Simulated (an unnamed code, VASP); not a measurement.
**Two plane-wave programs on TaSb**

```xyz
2
Lattice="0.0000 3.1240 3.1240 3.1240 0.0000 3.1240 3.1240 3.1240 0.0000" Properties=species:S:1:pos:R:3 pbc="T T T"
Ta    0.1200    0.0000    0.0000
Sb    1.5620    1.5620    1.5620
```

Alike in both runs: task single point; functional r2SCAN; k mesh 10 × 10 × 10; occupations gaussian, width 0.05 eV; no spin polarisation.

```csv
,VASP,unnamed code
version,VASP 6.6.1,unnamed code
potentials or method,"VASP PAW PBE potentials, release 64 (Ta_pv, Sb)","scalar-relativistic, plane waves, PAW"
plane-wave cutoff (eV),520,500
valence electrons in the cell,16,28
```

|  | VASP | unnamed code | unnamed code less VASP |
| --- | --- | --- | --- |
| gap on the k mesh at the Fermi level (eV) | none | none | - |
| pressure (GPa) | 0.6 | 0.4 | -0.17 |
| traceless stress, the component that is largest in VASP (GPa) | 5.49 | 5.51 | +0.016 |
| rms of the force components (eV/Å) | 0.667 | 0.672 | +0.0051 |

VASP's potentials were made for PBE, not for r2SCAN. Atom by atom the forces differ by 0.005 eV/Å (rms over components). A gap of «none» marks a metal or a gap that the smearing closes. VASP's potentials hold 16 valence electrons a cell and the unnamed code's 28, so a difference there can come from the potentials and not from the codes.

Neither program's run includes spin-orbit coupling.

Run times:

- unnamed code: 29 s of wall time on 2 threads of an Arm Neoverse V2, started by `dft run input.yaml --threads 2 --pin off --max-ram 2662MiB --backend cpu --events-out ev --progress --plain --runs-dir out`.

Each run was timed once on a host shared with other jobs, which can slow it. A run may also have computed things that aren't shown. The unnamed code was a development build. These times show the scale of the cost.
